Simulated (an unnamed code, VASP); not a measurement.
# Ca: VASP beside the unnamed code

```xyz
1
Lattice="0.0000 2.4061 2.4061 2.4061 0.0000 2.4061 2.4061 2.4061 0.0000" Properties=species:S:1:pos:R:3 pbc="T T T"
Ca    0.0000    0.0000    0.0000
```

Alike in both runs: task relaxation of cell and atoms; functional PBE; k mesh 6 × 6 × 6; occupations tetrahedron; no spin polarisation.

|  | VASP | unnamed code |
| --- | --- | --- |
| version | VASP 6.6.1 | unnamed code |
| potentials or method | VASP PAW PBE potentials, release 64 (Ca_sv), cutoff 500 eV | PAW plane waves |
| valence electrons in the cell | 10 | 10 |

The unnamed code gave:

| Property | Result |
| --- | --- |
| gap on the k mesh at the Fermi level, each at its own relaxed structure (eV) | none |
| relaxed volume (Å³/atom) | 41.43 |
| relaxed cell length with the largest relative difference (Å) | 3.884 |

Problem. What did VASP give for the same quantities?

Solution. gap on the k mesh at the Fermi level, each at its own relaxed structure (eV): none; relaxed volume (Å³/atom): 41.45; relaxed cell length with the largest relative difference (Å): 3.884.

A gap of «none» marks a metal or a gap that the smearing closes. The unnamed code's warnings: band table not solved further, forces under tetrahedra, tetrahedron derivatives may miss energy slope.

The k mesh is coarse, so the values compare programs but aren't converged. Noted on VASP's run: the volume moved by over 15 %.
